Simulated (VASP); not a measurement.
# SiO2 (P4_12_12) in VASP: single point with RPBE

Aim: the single point of SiO2 with RPBE.

All numbers are computed with VASP 6.6.1; they aren't measurements. Logs are shortened: lines on timing, memory, paths and dates and some standing lists are left out, and cuts for length are marked.

## 1. The cell of the first run

The structure is tetragonal, space group P4_12_12 (No. 92). Conventional cell: a = 5.138 Å, b = 5.138 Å, c = 7.184 Å, α = 90.00°, β = 90.00°, γ = 90.00°. Si (site symmetry 2) has 4 O at 1.63 Å within 2.2 Å. Within 2.2 Å of O (site symmetry 1) lie 2 Si at 1.63 Å.

## 2. Single point, RPBE

INCAR

```
  PREC = Accurate
  ENCUT = 600
  EDIFF = 1E-6
  ISMEAR = 0
  SIGMA = 0.01
  LREAL = F
  LASPH = T
  NELM = 120
  ALGO = Normal
  ISIF = 2
  LWAVE = F
  LCHARG = T
  GGA = RP
  LELF = T
  LVHAR = T
  NBANDS = 44
  GGA_COMPAT = F
```

KPOINTS

```
Automatic mesh
0
Gamma
  4 4 3
```

POSCAR

```
SiO2
1.0
    5.1375470974      0.0000000000      0.0000000000
    0.0000000000      5.1375470974      0.0000000000
    0.0000000000      0.0000000000      7.1842115244
Si O
4 8
Direct
    0.2902195896      0.2902195896      0.0000000000
    0.2097804104      0.7902195896      0.2500000000
    0.7097804104      0.7097804104      0.5000000000
    0.7902195896      0.2097804104      0.7500000000
    0.2424198429      0.0863953298      0.1708846625
    0.4136046702      0.7424198429      0.4208846625
    0.7575801571      0.9136046702      0.6708846625
    0.5863953298      0.2575801571      0.9208846625
    0.7424198429      0.4136046702      0.5791153375
    0.9136046702      0.7575801571      0.3291153375
    0.2575801571      0.5863953298      0.0791153375
    0.0863953298      0.2424198429      0.8291153375
```

Potentials or basis: VASP PAW PBE potentials, release 64 (Si, O).

Launch:

```sh
> cat potpaw_PBE.64/Si/POTCAR potpaw_PBE.64/O/POTCAR > POTCAR
> mpirun -np 1 vasp_std > vasp.out
```

OUTCAR:

```text
PREC = Accurate
   ENCUT = 600
   EDIFF = 1E-6
   ISMEAR = 0
   LREAL = F
   LASPH = T
   NELM = 120
   ISIF = 2
   GGA = RP

 ion  position               nearest neighbor table
   1  0.290  0.290  0.000-   5 1.63  12 1.63  11 1.63   8 1.63
   2  0.210  0.790  0.250-   6 1.63  11 1.63  10 1.63   5 1.63
   3  0.710  0.710  0.500-   7 1.63  10 1.63   9 1.63   6 1.63
   4  0.790  0.210  0.750-   8 1.63   9 1.63   7 1.63  12 1.63
   5  0.242  0.086  0.171-   1 1.63   2 1.63
   6  0.414  0.742  0.421-   2 1.63   3 1.63
   7  0.758  0.914  0.671-   3 1.63   4 1.63
   8  0.586  0.258  0.921-   4 1.63   1 1.63
   9  0.742  0.414  0.579-   4 1.63   3 1.63
  10  0.914  0.758  0.329-   3 1.63   2 1.63
  11  0.258  0.586  0.079-   2 1.63   1 1.63
  12  0.086  0.242  0.829-   1 1.63   4 1.63

  LATTYP: Found a simple tetragonal cell.
 ALAT       =     5.1375470974
 C/A-ratio  =     1.3983738520

  Lattice vectors:

 A1 = (   5.1375470974,   0.0000000000,   0.0000000000)
 A2 = (   0.0000000000,   5.1375470974,   0.0000000000)
 A3 = (   0.0000000000,   0.0000000000,   7.1842115244)

Analysis of symmetry for initial positions (statically):
=====================================================================
 Subroutine PRICEL returns:
 Original cell was already a primitive cell.

 Routine SETGRP: Setting up the symmetry group for a
 simple tetragonal supercell.

 Subroutine GETGRP returns: Found  8 space group operations
 (whereof  2 operations were pure point group operations)
 out of a pool of 16 trial point group operations.

The static configuration has the point symmetry C_2 .
 The point group associated with its full space group is D_4 .

Analysis of symmetry for dynamics (positions and initial velocities):
=====================================================================
 Subroutine PRICEL returns:
 Original cell was already a primitive cell.

 Routine SETGRP: Setting up the symmetry group for a
 simple tetragonal supercell.

 Subroutine GETGRP returns: Found  8 space group operations
 (whereof  2 operations were pure point group operations)
 out of a pool of 16 trial point group operations.

The dynamic configuration has the point symmetry C_2 .
 The point group associated with its full space group is D_4 .

 Subroutine INISYM returns: Found  8 space group operations
 (whereof  2 operations are pure point group operations),
 and found     1 'primitive' translations

----------------------------------------------------------------------------------------

                                     Primitive cell

  volume of cell :     189.6229

  direct lattice vectors                    reciprocal lattice vectors
     5.137547097  0.000000000  0.000000000     0.194645418  0.000000000  0.000000000
     0.000000000  5.137547097  0.000000000     0.000000000  0.194645418  0.000000000
     0.000000000  0.000000000  7.184211524     0.000000000  0.000000000  0.139194120

  length of vectors
     5.137547097  5.137547097  7.184211524     0.194645418  0.194645418  0.139194120

  position of ions in fractional coordinates (direct lattice)
     0.290219590  0.290219590  0.000000000
     0.209780410  0.790219590  0.250000000
     0.709780410  0.709780410  0.500000000
     0.790219590  0.209780410  0.750000000
     0.242419843  0.086395330  0.170884663
     0.413604670  0.742419843  0.420884663
     0.757580157  0.913604670  0.670884663
     0.586395330  0.257580157  0.920884663
     0.742419843  0.413604670  0.579115337
     0.913604670  0.757580157  0.329115337
     0.257580157  0.586395330  0.079115337
     0.086395330  0.242419843  0.829115337

  ion indices of the primitive-cell ions
   primitive index   ion index
                 1           1
                 2           2
                 3           3
                 4           4
                 5           5
                 6           6
                 7           7
                 8           8
                 9           9
                10          10
                11          11
                12          12

----------------------------------------------------------------------------------------

 KPOINTS: Automatic mesh

Automatic generation of k-mesh.
 Grid dimensions read from file:
 generate k-points for:    4    4    3

 Generating k-lattice:

  Cartesian coordinates                     Fractional coordinates (reciprocal lattice)
     0.048661354  0.000000000  0.000000000     0.250000000  0.000000000  0.000000000
     0.000000000  0.048661354  0.000000000     0.000000000  0.250000000  0.000000000
     0.000000000  0.000000000  0.046398040     0.000000000  0.000000000  0.333333333

  Length of vectors
     0.048661354  0.048661354  0.046398040

  Shift w.r.t. Gamma in fractional coordinates (k-lattice)
     0.000000000  0.000000000  0.000000000

 Subroutine IBZKPT returns following result:
 ===========================================

 Found     12 irreducible k-points:

 Following reciprocal coordinates:
            Coordinates               Weight
  0.000000  0.000000  0.000000      1.000000
  0.250000  0.000000  0.000000      4.000000
  0.500000  0.000000  0.000000      2.000000
  0.250000  0.250000  0.000000      4.000000
  0.500000  0.250000  0.000000      4.000000
  0.500000  0.500000  0.000000      1.000000
  0.000000  0.000000  0.333333      2.000000
  0.250000  0.000000  0.333333      8.000000
  0.500000  0.000000  0.333333      4.000000
  0.250000  0.250000  0.333333      8.000000
  0.500000  0.250000  0.333333      8.000000
  0.500000  0.500000  0.333333      2.000000
   k-points           NKPTS =     12   k-points in BZ     NKDIM =     12   number of bands    NBANDS=     44
   number of dos      NEDOS =    301   number of ions     NIONS =     12
   total plane-waves  NPLWV = 105840
   dimension x,y,z NGX =    42 NGY =   42 NGZ =   60
   dimension x,y,z NGXF=    84 NGYF=   84 NGZF=  120
   ions per type =               4   8
   NGX,Y,Z   is equivalent  to a cutoff of  13.59, 13.59, 13.88 a.u.
   NGXF,Y,Z  is equivalent  to a cutoff of  27.18, 27.18, 27.77 a.u.
 SYSTEM =  unknown system
   PREC   = accura    normal or accurate (medium, high low for compatibility)
   ISTART =      0    job   : 0-new  1-cont  2-samecut
   ICHARG =      2    charge: 1-file 2-atom 10-const
   ISPIN  =      1    spin polarized calculation?
   LNONCOLLINEAR =      F non collinear calculations
   LSORBIT =      F    spin-orbit coupling
   LASPH  =      T    aspherical Exc in radial PAW
   ENCUT  =  600.0 eV  44.10 Ry    6.64 a.u.  10.26 10.26 14.35*2*pi/ulx,y,z
   NELM   =    120;   NELMIN=  2; NELMDL= -5     # of ELM steps
   EDIFF  = 0.1E-05   stopping-criterion for ELM
   LREAL  =      F    real-space projection
   EDIFFG = 0.1E-04   stopping-criterion for IOM
   NSW    =      0    number of steps for IOM
   IBRION =     -1    ionic relax: 0-MD 1-quasi-New 2-CG
   NFREE  =      0    steps in history (QN), initial steepest desc. (CG)
   ISIF   =      2    stress and relaxation
   ISYM   =      2    0-nonsym 1-usesym 2-fastsym
   POTIM  = 0.5000    time-step for ionic-motion
   TEBEG  =    0.0;   TEEND  =   0.0 temperature during run
   PSTRESS=    0.0 pullay stress
   NELECT =      64.0000    total number of electrons
   NUPDOWN=      -1.0000    fix difference up-down
   EMIN   =  10.00;   EMAX   =-10.00  energy-range for DOS
   EFERMI =   0.00;   METHOD = LEGACY
   ISMEAR =     0;   SIGMA  =   0.01  broadening in eV -4-tet -1-fermi 0-gaus
   EFERMI_NEDOS =   21; number of points for ismear=-14 and -15
   IALGO  =     38    algorithm
   IMIX   =      4    mixing-type and parameters
     AMIX     =   0.40;   BMIX     =  1.00
     AMIX_MAG =   1.60;   BMIX_MAG =  1.00
  volume/ion in A,a.u.               =      15.80       106.64
  Fermi-wavevector in a.u.,A,eV,Ry     =   1.139824  2.153956 17.676681  1.299199
  Thomas-Fermi vector in A             =   2.276527
   LORBIT       =      0    0 simple, 1 ext, 2 COOP (PROOUT), +10 PAW based schemes
   GGA     = RP    functional components
   LHFCALC =     F    Hartree Fock is set to
   AEXX    =    0.0000 exact exchange contribution
   IVDW    =     0    specifies the selected vdW correction
   LEPSILON=     F    determine dielectric tensor
   LRPA    =     F    only Hartree local field effects (RPA)
 non-spin polarized calculation
 Gauss-broadening in eV      SIGMA  =   0.01
  energy-cutoff  :      600.00
  volume of cell :      189.62
 maximum number of plane-waves:      6404
 NGX is ok and might be reduce to    42

 number of electron      64.0000007 magnetization

 Free energy of the ion-electron system (eV)
  ---------------------------------------------------
  ext. energy  EPLUGINS =         0.00000000
  ---------------------------------------------------
  free energy    TOTEN  =       -91.33997955 eV

  energy without entropy =      -91.33997955  energy(sigma->0) =      -91.33997955

 E-fermi :  -0.3107     XC(G=0):  -7.6743

 val. band max:       -0.3668436349   @ k =   0.0000   0.0000   0.0000
 cond. band min:       5.1900568182   @ k =   0.0000   0.0000   0.0000
 fundamental gap:      5.5569004530
 Fermi energy:        -0.3107038279

 k-point     1 :       0.0000    0.0000    0.0000
  band No.  band energies     occupation
      1     -19.6673      2.00000
      2     -18.8378      2.00000
      3     -18.8378      2.00000
      4     -17.7558      2.00000
      5     -17.7363      2.00000
      6     -17.7361      2.00000
[... 36 lines left out ...]
     43      10.6604      0.00000
     44      10.7284      0.00000
[... 476 lines left out ...]
      4     -18.8162      2.00000
      5     -17.7692      2.00000
      6     -17.7692      2.00000
[... 36 lines left out ...]
     43      10.0978      0.00000
     44      10.0978      0.00000

------------------------ aborting loop because EDIFF is reached ----------------------------------------

  FORCE on cell =-STRESS in cart. coord.  units (eV):
  Direction    XX          YY          ZZ          XY          YZ          ZX
  --------------------------------------------------------------------------------------
  -------------------------------------------------------------------------------------
  Total       -0.6013395     -0.6013395     -0.6600028      0.0000000      0.0000000     -0.0000000
  in kB       -5.0808871     -5.0808871     -5.5765506      0.0000000      0.0000000     -0.0000000
  external PRESSURE =      -5.2461083 kB  Pullay stress =       0.0000000 kB

 VOLUME and BASIS-vectors are now :
 -----------------------------------------------------------------------------
  energy-cutoff  :      600.00
  volume of cell :      189.62
      direct lattice vectors                 reciprocal lattice vectors
     5.137547097  0.000000000  0.000000000     0.194645418  0.000000000  0.000000000
     0.000000000  5.137547097  0.000000000     0.000000000  0.194645418  0.000000000
     0.000000000  0.000000000  7.184211524     0.000000000  0.000000000  0.139194120

 POSITION                                       TOTAL-FORCE (eV/Angst)
 -----------------------------------------------------------------------------------
      1.49102      1.49102      0.00000         0.015900      0.015900      0.000000
      1.07776      4.05979      1.79605        -0.015900      0.015900      0.000000
      3.64653      3.64653      3.59211        -0.015900     -0.015900      0.000000
      4.05979      1.07776      5.38816         0.015900     -0.015900      0.000000
      1.24544      0.44386      1.22767         0.003646     -0.018973     -0.030044
      2.12491      3.81422      3.02372         0.018973      0.003646     -0.030044
      3.89210      4.69369      4.81978        -0.003646      0.018973     -0.030044
      3.01263      1.32333      6.61583        -0.018973     -0.003646     -0.030044
      3.81422      2.12491      4.16049         0.003646      0.018973      0.030044
      4.69369      3.89210      2.36443         0.018973     -0.003646      0.030044
      1.32333      3.01263      0.56838        -0.003646     -0.018973      0.030044
      0.44386      1.24544      5.95654        -0.018973      0.003646      0.030044
 -----------------------------------------------------------------------------------
    total drift:                                0.000000     -0.000000      0.000000

  FREE ENERGIE OF THE ION-ELECTRON SYSTEM (eV)
  ---------------------------------------------------
  free  energy   TOTEN  =       -91.3399795478 eV

  energy  without entropy=      -91.3399795478  energy(sigma->0) =      -91.33997955
```

It took 2.1 min on 1 thread of Intel Xeon (Emerald Rapids), shared host; peak memory 0.35 GiB.

Results:

| Quantity | Value |
| --- | --- |
| Free energy | -91.3400 eV |
| Pressure | -0.5 GPa |
| Largest force | 0.036 eV/Å |
| Band gap on the k mesh | 5.56 eV |

Forces on the atoms (eV/Å):
```
Si   0.016  0.016  0.000
Si  -0.016  0.016  0.000
Si  -0.016 -0.016  0.000
Si   0.016 -0.016  0.000
O    0.004 -0.019 -0.030
O    0.019  0.004 -0.030
O   -0.004  0.019 -0.030
O   -0.019 -0.004 -0.030
O    0.004  0.019  0.030
O    0.019 -0.004  0.030
O   -0.004 -0.019  0.030
O   -0.019  0.004  0.030
```

Levels at points of the mesh, in eV from the valence-band top:
| k point | band 29 | band 30 | band 31 | band 32 | band 33 | band 34 | band 35 | band 36 |
| --- | --- | --- | --- | --- | --- | --- | --- | --- |
| (0.00, 0.00, 0.00) | -0.65 | -0.22 | -0.22 | 0.00 | 5.56 | 8.70 | 8.70 | 8.81 |
| (0.50, 0.00, 0.00) | -0.63 | -0.63 | -0.43 | -0.43 | 7.47 | 7.47 | 9.14 | 9.14 |
| (0.50, 0.50, 0.00) | -0.58 | -0.58 | -0.56 | -0.56 | 8.51 | 8.51 | 8.56 | 8.56 |

Caveat: the PAW data sets were made with another functional, which shifts forces and pressure a little. Expect the measured gap to be larger: semilocal functionals such as RPBE lack the derivative discontinuity.
